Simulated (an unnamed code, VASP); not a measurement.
## ZnS in VASP and in the unnamed code

File INCAR:

```
SYSTEM = ZnS
ALGO = Normal
EDIFF = 1E-8
ENCUT = 520
GGA = PE
ISIF = 2
ISMEAR = -1
LASPH = .True.
LCHARG = .False.
LEFG = .True.
LREAL = .False.
LWAVE = .False.
NBANDS = 66
NELM = 100
PREC = Accurate
SIGMA = 0.02
```

KPOINTS

```
k-points
0
Gamma
  8 8 2
  0 0 0
```

File POSCAR:

```
ZnS
1.0
    3.8079618786      0.0000000000      0.0000000000
   -1.9039809393      3.2977917235      0.0000000000
    0.0000000000      0.0000000000     18.6787437300
Zn S
6 6
Direct
    0.3333333333      0.6666666667      0.8332648200
    0.6666666667      0.3333333333      0.3332648200
    0.6666666667      0.3333333333      0.6668637300
    0.3333333333      0.6666666667      0.1668637300
    0.0000000000      0.0000000000      0.4999412100
    0.0000000000      0.0000000000      0.9999412100
    0.3333333333      0.6666666667      0.9581155900
    0.6666666667      0.3333333333      0.4581155900
    0.6666666667      0.3333333333      0.7917082100
    0.3333333333      0.6666666667      0.2917082100
    0.0000000000      0.0000000000      0.6251074300
    0.0000000000      0.0000000000      0.1251074300
```

Input for the unnamed code:

```yaml
crystal:
  lattice:
    - [3.8079618786, 0.0, 0.0]
    - [-1.9039809393, 3.2977917235, 0.0]
    - [0.0, 0.0, 18.67874373]
  atoms:
    - { symbol: Zn, position: [0.3333333333, 0.6666666667, 0.83326482] }
    - { symbol: Zn, position: [0.6666666667, 0.3333333333, 0.33326482] }
    - { symbol: Zn, position: [0.6666666667, 0.3333333333, 0.66686373] }
    - { symbol: Zn, position: [0.3333333333, 0.6666666667, 0.16686373] }
    - { symbol: Zn, position: [0.0, 0.0, 0.49994121] }
    - { symbol: Zn, position: [0.0, 0.0, 0.99994121] }
    - { symbol: S, position: [0.3333333333, 0.6666666667, 0.95811559] }
    - { symbol: S, position: [0.6666666667, 0.3333333333, 0.45811559] }
    - { symbol: S, position: [0.6666666667, 0.3333333333, 0.79170821] }
    - { symbol: S, position: [0.3333333333, 0.6666666667, 0.29170821] }
    - { symbol: S, position: [0.0, 0.0, 0.62510743] }
    - { symbol: S, position: [0.0, 0.0, 0.12510743] }
kpoints:
  mp_grid: { grid: [8, 8, 2] }
scf:
  occupations: { method: fermi_dirac, width: 0.02 }
hamiltonian:
  xc: pbe
  pseudopotentials: { kind: paw }
output:
  forces: true
  stress: true
  populations: true
  efg:
    quadrupole_moments_barn: { Zn: 0.122, S: -0.0694 }
    contact_densities: true
```

Alike in both runs: task electric field gradients; functional PBE; k mesh 8 × 8 × 2; occupations fermi-dirac, width 0.02 eV; no spin polarisation.

```csv
,VASP,unnamed code
version,VASP 6.6.1,unnamed code
potentials or method,"VASP PAW PBE potentials, release 64 (Zn, S)","plane-wave PAW, scalar-relativistic"
plane-wave cutoff (eV),520,420
valence electrons in the cell,108,108
```

The unnamed code gave:

| Quantity | Value |
| --- | --- |
| gap on the k mesh at the Fermi level (eV) | 2.17 |
| pressure (GPa) | 2.3 |
| rms of the force components (eV/Å) | 0.003 |
| size of Vzz on the site where it differs most (V/Å²) | 0.4 |

Problem. What did VASP give for the same quantities?

Solution. gap on the k mesh at the Fermi level (eV): 2.18; pressure (GPa): 2.5; rms of the force components (eV/Å): 0.003; size of Vzz on the site where it differs most (V/Å²): 0.3.

Atom by atom the forces differ by 0.001 eV/Å (rms over components). The functional is the same, so the differences come from potentials, cutoffs and numerics.

How long it took:

- unnamed code: 39 s of wall time on 1 thread of an Arm Neoverse V1, started by `dft run input.yaml --threads 1 --pin off --max-ram 2560MiB --backend cpu --events-out ev --progress --plain --runs-dir out`.

Each run was timed once on a shared host, so it is rough. A time includes anything else that the run computed. The unnamed code was a development build. These times show the scale of the cost.
